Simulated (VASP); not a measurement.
# CaF2 (Fm-3m) in VASP: notebook

CaF2 is run at these levels: PBEsol; tasks: single point.

All numbers are computed with VASP 6.6.1; they aren't measurements. Logs are shortened: lines on timing, memory, paths and dates and some standing lists are left out, and cuts for length are marked.

**1. The cell of the first run**

It takes space group Fm-3m (No. 225, cubic). Conventional cell: a = 5.444 Å, b = 5.444 Å, c = 5.444 Å, α = 90.00°, β = 90.00°, γ = 90.00°. Ca (site symmetry m-3m) has 8 F at 2.36 Å within 3.1 Å. F (site symmetry -43m) has 4 Ca at 2.36 Å and 6 F at 2.72 Å within 3.1 Å.

**2. Single point, PBEsol (volume scaled by 0.99)**

INCAR

```
SYSTEM = CaF2
PREC = Accurate
ENCUT = 600
EDIFF = 1E-6
ISMEAR = -1
SIGMA = 0.02
LREAL = .FALSE.
LASPH = .TRUE.
NELM = 120
ALGO = Normal
ISIF = 2
LWAVE = .FALSE.
LCHARG = .FALSE.
GGA = PS
NBANDS = 19
GGA_COMPAT = .FALSE.
```

KPOINTS

```
Automatic mesh
0
G
  8 8 8
  0 0 0
```

POSCAR

```
CaF2
1.0
    0.0000000000      2.7221153164      2.7221153164
    2.7221153164      0.0000000000      2.7221153164
    2.7221153164      2.7221153164      0.0000000000
Ca F
1 2
Direct
    0.0000000000      0.0000000000      0.0000000000
    0.2500000000      0.2500000000      0.2500000000
    0.7500000000      0.7500000000      0.7500000000
```

Potentials or basis: VASP PAW PBE potentials, release 64 (Ca_sv, F).

Run with:

```sh
$ cat potpaw_PBE.64/Ca_sv/POTCAR potpaw_PBE.64/F/POTCAR > POTCAR
$ mpirun -np 1 vasp_std > vasp.out
```

OUTCAR:

```text
SYSTEM = CaF2
   PREC = Accurate
   ENCUT = 600
   EDIFF = 1E-6
   ISMEAR = -1
   LREAL = .FALSE.
   LASPH = .TRUE.
   NELM = 120
   ISIF = 2
   GGA = PS

 ion  position               nearest neighbor table
   1  0.000  0.000  0.000-   3 2.36   3 2.36   3 2.36   2 2.36   3 2.36   2 2.36   2 2.36   2 2.36

   2  0.250  0.250  0.250-   1 2.36   1 2.36   1 2.36   1 2.36
   3  0.750  0.750  0.750-   1 2.36   1 2.36   1 2.36   1 2.36

  LATTYP: Found a face centered cubic cell.
 ALAT       =     5.4442306328

  Lattice vectors:

 A1 = (   0.0000000000,   2.7221153164,   2.7221153164)
 A2 = (   2.7221153164,   0.0000000000,   2.7221153164)
 A3 = (   2.7221153164,   2.7221153164,   0.0000000000)

Analysis of symmetry for initial positions (statically):
=====================================================================
 Subroutine PRICEL returns:
 Original cell was already a primitive cell.

 Routine SETGRP: Setting up the symmetry group for a
 face centered cubic supercell.

 Subroutine GETGRP returns: Found 48 space group operations
 (whereof 48 operations were pure point group operations)
 out of a pool of 48 trial point group operations.

The static configuration has the point symmetry O_h .

Analysis of symmetry for dynamics (positions and initial velocities):
=====================================================================
 Subroutine PRICEL returns:
 Original cell was already a primitive cell.

 Routine SETGRP: Setting up the symmetry group for a
 face centered cubic supercell.

 Subroutine GETGRP returns: Found 48 space group operations
 (whereof 48 operations were pure point group operations)
 out of a pool of 48 trial point group operations.

The dynamic configuration has the point symmetry O_h .

 Subroutine INISYM returns: Found 48 space group operations
 (whereof 48 operations are pure point group operations),
 and found     1 'primitive' translations

----------------------------------------------------------------------------------------

                                     Primitive cell

  volume of cell :      40.3413

  direct lattice vectors                    reciprocal lattice vectors
     0.000000000  2.722115316  2.722115316    -0.183680683  0.183680683  0.183680683
     2.722115316  0.000000000  2.722115316     0.183680683 -0.183680683  0.183680683
     2.722115316  2.722115316  0.000000000     0.183680683  0.183680683 -0.183680683

  length of vectors
     3.849652399  3.849652399  3.849652399     0.318144275  0.318144275  0.318144275

  position of ions in fractional coordinates (direct lattice)
     0.000000000  0.000000000  0.000000000
     0.250000000  0.250000000  0.250000000
     0.750000000  0.750000000  0.750000000

  ion indices of the primitive-cell ions
   primitive index   ion index
                 1           1
                 2           2
                 3           3

----------------------------------------------------------------------------------------

 KPOINTS: Automatic mesh

Automatic generation of k-mesh.
 Grid dimensions read from file:
 generate k-points for:    8    8    8

 Generating k-lattice:

  Cartesian coordinates                     Fractional coordinates (reciprocal lattice)
    -0.022960085  0.022960085  0.022960085     0.125000000  0.000000000  0.000000000
     0.022960085 -0.022960085  0.022960085     0.000000000  0.125000000  0.000000000
     0.022960085  0.022960085 -0.022960085     0.000000000  0.000000000  0.125000000

  Length of vectors
     0.039768034  0.039768034  0.039768034

  Shift w.r.t. Gamma in fractional coordinates (k-lattice)
     0.000000000  0.000000000  0.000000000

 Subroutine IBZKPT returns following result:
 ===========================================

 Found     29 irreducible k-points:

 Following reciprocal coordinates:
            Coordinates               Weight
  0.000000  0.000000  0.000000      1.000000
  0.125000  0.000000  0.000000      8.000000
  0.250000  0.000000  0.000000      8.000000
  0.375000  0.000000  0.000000      8.000000
  0.500000  0.000000  0.000000      4.000000
  0.125000  0.125000  0.000000      6.000000
[... 16 lines left out ...]
  0.500000  0.250000  0.125000     48.000000
 -0.375000  0.250000  0.125000     24.000000
 [... further k-points ...]
   k-points           NKPTS =     29   k-points in BZ     NKDIM =     29   number of bands    NBANDS=     19
   number of dos      NEDOS =    301   number of ions     NIONS =      3
   total plane-waves  NPLWV =  32768
   dimension x,y,z NGX =    32 NGY =   32 NGZ =   32
   dimension x,y,z NGXF=    64 NGYF=   64 NGZF=   64
   ions per type =               1   2
   NGX,Y,Z   is equivalent  to a cutoff of  13.82, 13.82, 13.82 a.u.
   NGXF,Y,Z  is equivalent  to a cutoff of  27.64, 27.64, 27.64 a.u.
 SYSTEM =  CaF2
   PREC   = accura    normal or accurate (medium, high low for compatibility)
   ISTART =      0    job   : 0-new  1-cont  2-samecut
   ICHARG =      2    charge: 1-file 2-atom 10-const
   ISPIN  =      1    spin polarized calculation?
   LNONCOLLINEAR =      F non collinear calculations
   LSORBIT =      F    spin-orbit coupling
   LASPH  =      T    aspherical Exc in radial PAW
   ENCUT  =  600.0 eV  44.10 Ry    6.64 a.u.   7.69  7.69  7.69*2*pi/ulx,y,z
   NELM   =    120;   NELMIN=  2; NELMDL= -5     # of ELM steps
   EDIFF  = 0.1E-05   stopping-criterion for ELM
   LREAL  =      F    real-space projection
   EDIFFG = 0.1E-04   stopping-criterion for IOM
   NSW    =      0    number of steps for IOM
   IBRION =     -1    ionic relax: 0-MD 1-quasi-New 2-CG
   NFREE  =      0    steps in history (QN), initial steepest desc. (CG)
   ISIF   =      2    stress and relaxation
   ISYM   =      2    0-nonsym 1-usesym 2-fastsym
   POTIM  = 0.5000    time-step for ionic-motion
   TEBEG  =    0.0;   TEEND  =   0.0 temperature during run
   PSTRESS=    0.0 pullay stress
   NELECT =      24.0000    total number of electrons
   NUPDOWN=      -1.0000    fix difference up-down
   EMIN   =  10.00;   EMAX   =-10.00  energy-range for DOS
   EFERMI =   0.00;   METHOD = LEGACY
   ISMEAR =    -1;   SIGMA  =   0.02  broadening in eV -4-tet -1-fermi 0-gaus
   EFERMI_NEDOS =   21; number of points for ismear=-14 and -15
   IALGO  =     38    algorithm
   IMIX   =      4    mixing-type and parameters
     AMIX     =   0.40;   BMIX     =  1.00
     AMIX_MAG =   1.60;   BMIX_MAG =  1.00
  volume/ion in A,a.u.               =      13.45        90.75
  Fermi-wavevector in a.u.,A,eV,Ry     =   1.376878  2.601922 25.793822  1.895792
  Thomas-Fermi vector in A             =   2.502082
   LORBIT       =      0    0 simple, 1 ext, 2 COOP (PROOUT), +10 PAW based schemes
   GGA     = PS    functional components
   LHFCALC =     F    Hartree Fock is set to
   AEXX    =    0.0000 exact exchange contribution
   IVDW    =     0    specifies the selected vdW correction
   LEPSILON=     F    determine dielectric tensor
   LRPA    =     F    only Hartree local field effects (RPA)
 non-spin polarized calculation
  energy-cutoff  :      600.00
  volume of cell :       40.34
 maximum number of plane-waves:      1365
   NGX = 15   NGY = 15   NGZ = 15

 number of electron      23.9999987 magnetization

 Free energy of the ion-electron system (eV)
  ---------------------------------------------------
  ext. energy  EPLUGINS =         0.00000000
  ---------------------------------------------------
  free energy    TOTEN  =       -17.90479444 eV

  energy without entropy =      -17.90479444  energy(sigma->0) =      -17.90479444

 E-fermi :  -0.6382     XC(G=0):  -9.9480

 val. band max:       -1.0337868232   @ k =   0.5000   0.5000   0.0000
 cond. band min:       6.1166682661   @ k =   0.0000   0.0000   0.0000
 fundamental gap:      7.1504550893
 Fermi energy:        -0.6382332191

 k-point     1 :       0.0000    0.0000    0.0000
  band No.  band energies     occupation
      1     -36.7969      2.00000
      2     -20.8805      2.00000
      3     -20.0755      2.00000
      4     -17.8214      2.00000
      5     -17.8214      2.00000
      6     -17.8214      2.00000
[... 11 lines left out ...]
     18      10.2688      0.00000
     19      15.8007      0.00000

 k-point     2 :       0.1250    0.0000    0.0000
  band No.  band energies     occupation
      1     -36.7915      2.00000
      2     -20.9221      2.00000
      3     -20.1169      2.00000
      4     -17.8282      2.00000
      5     -17.8282      2.00000
      6     -17.7502      2.00000
[... 11 lines left out ...]
     18      10.2269      0.00000
     19      15.0826      0.00000

 k-point     3 :       0.2500    0.0000    0.0000
  band No.  band energies     occupation
      1     -36.7784      2.00000
      2     -20.9924      2.00000
      3     -20.2508      2.00000
      4     -17.8443      2.00000
      5     -17.8443      2.00000
      6     -17.5703      2.00000
[... 11 lines left out ...]
     18      10.1261      0.00000
     19      13.8089      0.00000

 k-point     4 :       0.3750    0.0000    0.0000
  band No.  band energies     occupation
      1     -36.7653      2.00000
      2     -21.0188      2.00000
      3     -20.4293      2.00000
      4     -17.8603      2.00000
      5     -17.8603      2.00000
      6     -17.3838      2.00000
[... 11 lines left out ...]
     18      10.0256      0.00000
     19      12.8835      0.00000

 k-point     5 :       0.5000    0.0000    0.0000
  band No.  band energies     occupation
      1     -36.7599      2.00000
      2     -21.0117      2.00000
      3     -20.5208      2.00000
      4     -17.8669      2.00000
      5     -17.8669      2.00000
      6     -17.3055      2.00000
[... 11 lines left out ...]
     18       9.9843      0.00000
     19      12.6571      0.00000

 k-point     6 :       0.1250    0.1250    0.0000
  band No.  band energies     occupation
      1     -36.7897      2.00000
      2     -20.9394      2.00000
      3     -20.1239      2.00000
      4     -17.8382      2.00000
      5     -17.8382      2.00000
      6     -17.7140      2.00000
[... 11 lines left out ...]
     18      10.2002      0.00000
     19      15.4493      0.00000

 k-point     7 :       0.2500    0.1250    0.0000
  band No.  band energies     occupation
      1     -36.7792      2.00000
      2     -21.0032      2.00000
      3     -20.2205      2.00000
      4     -17.8567      2.00000
      5     -17.8336      2.00000
      6     -17.5850      2.00000
[... 11 lines left out ...]
     18      10.1537      0.00000
     19      14.5023      0.00000

 k-point     8 :       0.3750    0.1250    0.0000
  band No.  band energies     occupation
      1     -36.7661      2.00000
      2     -21.0292      2.00000
      3     -20.4057      2.00000
      4     -17.8727      2.00000
      5     -17.8066      2.00000
      6     -17.4357      2.00000
[... 256 lines left out ...]
 k-point    20 :      -0.3750    0.3750    0.0000
  band No.  band energies     occupation
      1     -36.7487      2.00000
      2     -21.0345      2.00000
      3     -20.6606      2.00000
      4     -17.9128      2.00000
      5     -17.7020      2.00000
      6     -17.2979      2.00000
[... 11 lines left out ...]
     18      12.9951      0.00000
     19      13.5672      0.00000

 k-point    21 :       0.5000    0.5000    0.0000
  band No.  band energies     occupation
      1     -36.7477      2.00000
      2     -21.2265      2.00000
      3     -20.3934      2.00000
      4     -17.9349      2.00000
      5     -17.9349      2.00000
      6     -17.1221      2.00000
[... 11 lines left out ...]
     18      12.1869      0.00000
     19      13.7517      0.00000

 k-point    22 :       0.3750    0.2500    0.1250
  band No.  band energies     occupation
      1     -36.7687      2.00000
      2     -21.0416      2.00000
      3     -20.3466      2.00000
      4     -17.8680      2.00000
      5     -17.8018      2.00000
      6     -17.4823      2.00000
[... 11 lines left out ...]
     18      10.2311      0.00000
     19      14.3154      0.00000

 k-point    23 :       0.5000    0.2500    0.1250
  band No.  band energies     occupation
      1     -36.7581      2.00000
      2     -21.0095      2.00000
      3     -20.5584      2.00000
      4     -17.8861      2.00000
      5     -17.7072      2.00000
      6     -17.4165      2.00000
[... 11 lines left out ...]
     18      10.8432      0.00000
     19      13.6561      0.00000

 k-point    24 :      -0.3750    0.2500    0.1250
  band No.  band energies     occupation
      1     -36.7538      2.00000
      2     -20.9408      2.00000
      3     -20.7037      2.00000
      4     -17.8942      2.00000
      5     -17.6587      2.00000
      6     -17.3946      2.00000
[... 11 lines left out ...]
     18      11.4317      0.00000
     19      13.1327      0.00000

 [... further k-points ...]
[... 5 lines left out ...]
  --------------------------------------------------------------------------------------
  -------------------------------------------------------------------------------------
  Total       -0.2166548     -0.2166548     -0.2166548      0.0000000     -0.0000000      0.0000000
  in kB       -8.6045730     -8.6045730     -8.6045730      0.0000000     -0.0000000      0.0000000
  external PRESSURE =      -8.6045730 kB  Pullay stress =       0.0000000 kB

 VOLUME and BASIS-vectors are now :
 -----------------------------------------------------------------------------
  energy-cutoff  :      600.00
  volume of cell :       40.34
      direct lattice vectors                 reciprocal lattice vectors
     0.000000000  2.722115316  2.722115316    -0.183680683  0.183680683  0.183680683
     2.722115316  0.000000000  2.722115316     0.183680683 -0.183680683  0.183680683
     2.722115316  2.722115316  0.000000000     0.183680683  0.183680683 -0.183680683

 POSITION                                       TOTAL-FORCE (eV/Angst)
 -----------------------------------------------------------------------------------
      0.00000      0.00000      0.00000         0.000000      0.000000      0.000000
      1.36106      1.36106      1.36106         0.000000      0.000000      0.000000
      4.08317      4.08317      4.08317        -0.000000     -0.000000     -0.000000
 -----------------------------------------------------------------------------------
    total drift:                                0.000000     -0.000000      0.000000

  FREE ENERGIE OF THE ION-ELECTRON SYSTEM (eV)
  ---------------------------------------------------
  free  energy   TOTEN  =       -17.9047944391 eV

  energy  without entropy=      -17.9047944391  energy(sigma->0) =      -17.90479444
```

Wall time 10 s (1 thread of Intel Xeon 6975P-C (Granite Rapids), shared host); peak memory 0.18 GiB.

Results:

```
Free energy            : -17.9048 eV
Pressure               : -0.9 GPa
Band gap on the k mesh : 7.15 eV, indirect (least direct gap 7.41 eV)
```

Levels at points of the mesh, in eV from the valence-band top:
```
           k point  band 9  band 10  band 11  band 12  band 13  band 14  band 15  band 16
(0.00, 0.00, 0.00)   -2.18    -0.26    -0.26    -0.26     7.15     9.16     9.16    11.30
(0.50, 0.00, 0.00)   -1.33    -1.27    -0.85    -0.85     9.39     9.39     9.77    10.59
(0.50, 0.50, 0.00)   -1.68    -0.38    -0.38     0.00     8.05     9.53    10.13    10.93
```

Caveat: the PAW data sets were made with another functional, which shifts forces and pressure a little. A k mesh can miss the band edges.

(Part 1 of 2 ends here.)
